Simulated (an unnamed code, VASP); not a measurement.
LuAlN2 in VASP and in the unnamed code

```
Al N Lu
1.0
     3.13888    0.00000    0.00000
     0.00000    3.13888    0.00000
     0.00000    0.00000    4.43306
Al N Lu
1 2 1
Cartesian
  0.0000 0.0000 0.0000
  0.0000 0.0000 2.2165
  1.5694 1.5694 0.0000
  1.5694 1.5694 2.2165
```

Alike in both runs: task single point; functional r2SCAN; k mesh 6 × 6 × 6; no spin polarisation.

|  | VASP | unnamed code |
| --- | --- | --- |
| version | VASP 6.6.1 | unnamed code |
| potentials or method | VASP PAW PBE potentials, release 64 (Al, N, Lu) | plane waves, PAW |
| plane-wave cutoff (eV) | 520 | 500 |
| occupations | gaussian, width 0.01 eV | fixed |
| valence electrons in the cell | 38 | 38 |

VASP gave:

* gap on the k mesh at the Fermi level (eV): 0.82
* pressure (GPa): 8.0

**Question.** What did the unnamed code give for the same quantities?

**Answer.** gap on the k mesh at the Fermi level (eV): 0.80; pressure (GPa): 6.7.

VASP's potentials were made for PBE, not for r2SCAN.

Neither program's run includes spin-orbit coupling.

Run times:

|  | VASP | unnamed code |
| --- | --- | --- |
| wall time | not given | 4.2 s |
| run on | 1 core | 2 threads |
| processor | Intel Xeon 8259CL | Arm Neoverse V1 |
| launch command | `mpirun -np 1 vasp_std > vasp.out` | `dft run input.yaml --threads 2 --pin off --max-ram 2764MiB --backend cpu --events-out ev --progress --plain --runs-dir out` |

Each run was timed once on a shared host, so it is rough. A time includes anything else that the run computed. The unnamed code was a development build. These times show the scale of the cost.
